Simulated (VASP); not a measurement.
# TaTe (P1) in VASP: further runs, part 2 of 2

VASP 6.6.1. The steps go on from the part before.

## Step 5: Single point, PBE

INCAR reads:

```
PREC = Accurate
ENCUT = 500
EDIFF = 1E-6
ISMEAR = -1
SIGMA = 0.05
LREAL = F
LASPH = T
NELM = 120
ALGO = Normal
ISIF = 2
LWAVE = F
LCHARG = F
GGA = PE
NBANDS = 16
GGA_COMPAT = F
```

KPOINTS reads:

```
Automatic mesh
0
Gamma
  7 7 7
```

POSCAR reads:

```
TaTe
1.0
    3.6169455900      0.0000000000      0.0000000000
    0.0000000000      3.6169455900      0.0000000000
    0.0000000000      0.0000000000      3.6169455900
Ta Te
1 1
Direct
   -0.0055980000      0.0032170000     -0.0009000000
    0.5081290000      0.5077520000      0.4998350000
```

Potentials or basis: VASP PAW PBE potentials, release 64 (Ta_pv, Te).

On the command line:

```bash
cat potpaw_PBE.64/Ta_pv/POTCAR potpaw_PBE.64/Te/POTCAR > POTCAR
mpirun -np 1 vasp_std > vasp.out
```

OUTCAR:

```text
PREC = Accurate
   ENCUT = 500
   EDIFF = 1E-6
   ISMEAR = -1
   LREAL = F
   LASPH = T
   NELM = 120
   ISIF = 2
   GGA = PE

 ion  position               nearest neighbor table
   1  0.994  0.003  0.999-   2 3.09   2 3.10   2 3.11   2 3.12   2 3.15   2 3.15   2 3.17   2 3.17

   2  0.508  0.508  0.500-   1 3.09   1 3.10   1 3.11   1 3.12   1 3.15   1 3.15   1 3.17   1 3.17

  LATTYP: Found a simple cubic cell.
 ALAT       =     3.6169455900

  Lattice vectors:

 A1 = (   3.6169455900,   0.0000000000,   0.0000000000)
 A2 = (   0.0000000000,   3.6169455900,   0.0000000000)
 A3 = (   0.0000000000,   0.0000000000,   3.6169455900)

Analysis of symmetry for initial positions (statically):
=====================================================================
 Subroutine PRICEL returns:
 Original cell was already a primitive cell.

 Routine SETGRP: Setting up the symmetry group for a
 simple cubic supercell.

 Subroutine GETGRP returns: Found  1 space group operations
 (whereof  1 operations were pure point group operations)
 out of a pool of 48 trial point group operations.

The static configuration has the point symmetry C_1 .

Analysis of symmetry for dynamics (positions and initial velocities):
=====================================================================
 Subroutine PRICEL returns:
 Original cell was already a primitive cell.

 Routine SETGRP: Setting up the symmetry group for a
 simple cubic supercell.

 Subroutine GETGRP returns: Found  1 space group operations
 (whereof  1 operations were pure point group operations)
 out of a pool of 48 trial point group operations.

The dynamic configuration has the point symmetry C_1 .

 Subroutine INISYM returns: Found  1 space group operations
 (whereof  1 operations are pure point group operations),
 and found     1 'primitive' translations

----------------------------------------------------------------------------------------

                                     Primitive cell

  volume of cell :      47.3180
[... 108 lines left out ...]
     AMIX     =   0.40;   BMIX     =  1.00
     AMIX_MAG =   1.60;   BMIX_MAG =  1.00
  volume/ion in A,a.u.               =      23.66       159.66
  Fermi-wavevector in a.u.,A,eV,Ry     =   1.163811  2.199284 18.428496  1.354456
  Thomas-Fermi vector in A             =   2.300356
   LORBIT       =      0    0 simple, 1 ext, 2 COOP (PROOUT), +10 PAW based schemes
   GGA     = PE    functional components
   LHFCALC =     F    Hartree Fock is set to
   AEXX    =    0.0000 exact exchange contribution
   IVDW    =     0    specifies the selected vdW correction
   LEPSILON=     F    determine dielectric tensor
   LRPA    =     F    only Hartree local field effects (RPA)
 non-spin polarized calculation
  energy-cutoff  :      500.00
  volume of cell :       47.32
 maximum number of plane-waves:      1225
   NGX = 13   NGY = 13   NGZ = 13

 number of electron      17.0000002 magnetization

 Free energy of the ion-electron system (eV)
  ---------------------------------------------------
  ext. energy  EPLUGINS =         0.00000000
  ---------------------------------------------------
  free energy    TOTEN  =       -14.12012378 eV

  energy without entropy =      -14.09657186  energy(sigma->0) =      -14.10834782

 E-fermi :   7.7993     XC(G=0): -11.0932

 val. band max:        7.7650521929   @ k =   0.1429   0.4286   0.4286
 cond. band min:       7.8098100845   @ k =   0.0000   0.0000   0.2857
 fundamental gap:      0.0447578916
 Fermi energy:         7.7992961037

 k-point     1 :       0.0000    0.0000    0.0000
  band No.  band energies     occupation
      1     -27.6078      2.00000
      2     -27.6077      2.00000
      3     -27.6071      2.00000
      4      -5.9803      2.00000
      5       5.5050      2.00000
      6       5.5425      2.00000
[... 433 lines left out ...]
      3     -27.6023      2.00000
      4      -5.0945      2.00000
      5       2.0036      2.00000
      6       4.3859      2.00000
[... 8 lines left out ...]
     15      14.5331      0.00000
     16      16.2126      0.00000

 [... further k-points ...]

------------------------ aborting loop because EDIFF is reached ----------------------------------------

  FORCE on cell =-STRESS in cart. coord.  units (eV):
  Direction    XX          YY          ZZ          XY          YZ          ZX
  --------------------------------------------------------------------------------------
  -------------------------------------------------------------------------------------
  Total       -4.8397565     -4.8478315     -4.8488982      0.0195006      0.0010510      0.0031575
  in kB     -163.8732888   -164.1467074   -164.1828247      0.6602881      0.0355857      0.1069121
  external PRESSURE =    -164.0676070 kB  Pullay stress =       0.0000000 kB

 VOLUME and BASIS-vectors are now :
 -----------------------------------------------------------------------------
  energy-cutoff  :      500.00
  volume of cell :       47.32
      direct lattice vectors                 reciprocal lattice vectors
     3.616945590  0.000000000  0.000000000     0.276476374  0.000000000  0.000000000
     0.000000000  3.616945590  0.000000000     0.000000000  0.276476374  0.000000000
     0.000000000  0.000000000  3.616945590     0.000000000  0.000000000  0.276476374

 POSITION                                       TOTAL-FORCE (eV/Angst)
 -----------------------------------------------------------------------------------
      3.59670      0.01164      3.61369         0.035647      0.011778      0.001942
      1.83787      1.83651      1.80788        -0.035647     -0.011778     -0.001942
 -----------------------------------------------------------------------------------
    total drift:                                0.000067     -0.000094      0.000044

  FREE ENERGIE OF THE ION-ELECTRON SYSTEM (eV)
  ---------------------------------------------------
  free  energy   TOTEN  =       -14.1201237809 eV

  energy  without entropy=      -14.0965718592  energy(sigma->0) =      -14.10834782
```

OSZICAR:

```text
N       E                     dE             d eps       ncg     rms          rms(c)
DAV:   1     0.921062580943E+02    0.92106E+02   -0.79210E+03  5504   0.906E+02
DAV:   2    -0.119814033541E+02   -0.10409E+03   -0.99940E+02  7584   0.237E+02
DAV:   3    -0.147970903828E+02   -0.28157E+01   -0.27937E+01  6328   0.359E+01
DAV:   4    -0.148236071833E+02   -0.26517E-01   -0.26512E-01  6968   0.387E+00
DAV:   5    -0.148241134364E+02   -0.50625E-03   -0.50625E-03  6456   0.514E-01    0.949E+00
DAV:   6    -0.141690186452E+02    0.65509E+00   -0.11585E+00  5896   0.828E+00    0.430E+00
DAV:   7    -0.141292884975E+02    0.39730E-01   -0.98483E-02  6016   0.192E+00    0.186E+00
DAV:   8    -0.141201010584E+02    0.91874E-02   -0.27554E-02  6280   0.914E-01    0.425E-01
DAV:   9    -0.141201126715E+02   -0.11613E-04   -0.73247E-04  6880   0.181E-01    0.319E-01
DAV:  10    -0.141201203824E+02   -0.77109E-05   -0.22799E-04  6048   0.124E-01    0.452E-02
DAV:  11    -0.141201245592E+02   -0.41769E-05   -0.13335E-05  7336   0.304E-02    0.211E-02
DAV:  12    -0.141201237809E+02    0.77835E-06   -0.10450E-06  3992   0.689E-03
   1 F= -.14120124E+02 E0= -.14108348E+02  d E =-.235519E-01
```

stdout:

```text
POSCAR found type information on POSCAR TaTe
 POSCAR found :  2 types and       2 ions
 scaLAPACK will be used
 LDA part: xc-table for (Slater+PW92), standard interpolation
 POSCAR, INCAR and KPOINTS ok, starting setup
 FFT: planning ... GRIDC
 FFT: planning ... GRID_SOFT
 FFT: planning ... GRID
 WAVECAR not read
 entering main loop
```

It took 42 s on 1 thread of Intel Xeon 6975P-C (Granite Rapids), shared host; peak memory 0.25 GiB.

Results:

```
Free energy   : -14.1201 eV
Pressure      : -16.4 GPa
Largest force : 0.038 eV/Å
```

Forces on the atoms (eV/Å):
```
Ta   0.036  0.012  0.002
Te  -0.036 -0.012 -0.002
```

Stress tensor (GPa, compression positive):
```
-16.39   0.07   0.01
  0.07 -16.41   0.00
  0.01   0.00 -16.42
```

Caveat: spin-orbit coupling is left out, which moves the levels of the heavy elements.

## Step 6: Single point, PBE

INCAR reads:

```
SYSTEM = TaTe
PREC     = Accurate       ! precision mode
ENCUT    = 500            ! plane-wave cutoff, eV
EDIFF    = 1E-6           ! SCF threshold, eV
ISMEAR   = -1             ! smearing method
SIGMA    = 0.05           ! smearing width, eV
LREAL    = .FALSE.        ! projectors in reciprocal space
LASPH    = .TRUE.         ! aspherical terms in the spheres
NELM     = 120            ! most SCF steps
ALGO     = Normal         ! electronic algorithm
ISIF     = 2              ! what is computed and relaxed
LWAVE    = .FALSE.        ! write WAVECAR
LCHARG   = .FALSE.        ! write CHGCAR
GGA      = PE             ! functional
NBANDS   = 16             ! bands
GGA_COMPAT= .FALSE.
```

KPOINTS reads:

```
regular mesh
0
G
  10 10 10
  0 0 0
```

POSCAR is that of step 5.

Potentials or basis: VASP PAW PBE potentials, release 64 (Ta_pv, Te).

On the command line:

```bash
cat potpaw_PBE.64/Ta_pv/POTCAR potpaw_PBE.64/Te/POTCAR > POTCAR
mpirun -np 1 vasp_std > vasp.out
```

Wall time 2.2 min (1 thread of Intel Xeon 6975P-C (Granite Rapids), shared host); peak memory 0.46 GiB.

Results (log left out):

- Free energy: -14.1197 eV
- Pressure: -16.2 GPa
- Largest force: 0.027 eV/Å

Forces in eV/Å, atoms in the order of the input:
```
Ta   0.026  0.009  0.001
Te  -0.026 -0.009 -0.001
```

Stress tensor (GPa, compression positive):
```
-16.22   0.07   0.01
  0.07 -16.25   0.00
  0.01   0.00 -16.25
```

Levels at points of the mesh, in eV from the Fermi level:
```tsv
k point	band 4	band 5	band 6	band 7	band 8	band 9	band 10	band 11	band 12	band 13
(0.00, 0.00, 0.00)	-13.75	-2.28	-2.24	-1.57	-1.56	-1.51	0.46	1.03	1.04	1.04
(0.50, 0.00, 0.00)	-12.35	-7.56	-2.63	-2.63	-1.58	1.20	2.00	3.83	3.89	3.94
(0.00, 0.50, 0.00)	-12.35	-7.56	-2.64	-2.63	-1.57	1.20	2.00	3.68	3.90	4.01
(0.00, 0.00, 0.50)	-12.35	-7.56	-2.64	-2.63	-1.57	1.20	2.00	3.68	3.87	4.04
(0.50, 0.50, 0.00)	-11.75	-5.27	-5.26	-2.98	-0.33	-0.22	0.14	0.72	2.32	2.55
(0.00, 0.50, 0.50)	-11.75	-5.26	-5.26	-2.99	-0.24	-0.22	0.00	0.77	2.32	2.55
(0.50, 0.00, 0.50)	-11.75	-5.27	-5.26	-2.98	-0.33	-0.22	0.12	0.73	2.32	2.55
(0.50, 0.50, 0.50)	-10.55	-5.72	-5.72	-5.72	1.31	1.31	1.32	2.42	2.42	3.29
```

Caveat: spin-orbit coupling is left out, which moves the levels of the heavy elements.

## Step 7: The runs side by side

```csv
level,U,k mesh,smearing,gap on the mesh (eV),pressure (GPa),largest force (eV/Å)
PBEsol+U,Ta d U = 8.0 eV,5 × 5 × 5,methfessel-paxton 0.01 eV,none,-12.5,0.10
PBEsol+U,Ta d U = 8.0 eV,5 × 5 × 5,methfessel-paxton 0.005 eV,none,-12.5,0.10
PBE,-,8 × 8 × 8,fermi-dirac 0.05 eV,none,-16.2,0.02
PBE,-,7 × 7 × 7,fermi-dirac 0.05 eV,none,-16.4,0.04
PBE,-,10 × 10 × 10,fermi-dirac 0.05 eV,none,-16.2,0.03
```

Alike in all rows: task single point; potentials or basis VASP PAW PBE potentials, release 64 (Ta_pv, Te); no spin polarisation; cell as given; cutoff (eV) 500.

Every run on the cell as given and a fine mesh finds a metal. The pressure there spans -16.4 GPa (PBE) to -12.5 GPa (PBEsol+U); a positive pressure means that this level wants a larger cell, a negative one a smaller.

Caveats: spin-orbit coupling is left out, which moves the levels of the heavy elements; the PAW data sets were made with another functional, which shifts forces and pressure a little (some runs); U without spin polarisation on a metal has little footing (some runs); the U is typed as a test and isn't derived for this compound (some runs).

Total energies depend on the potentials used, so only differences within one code and one set of settings carry meaning.
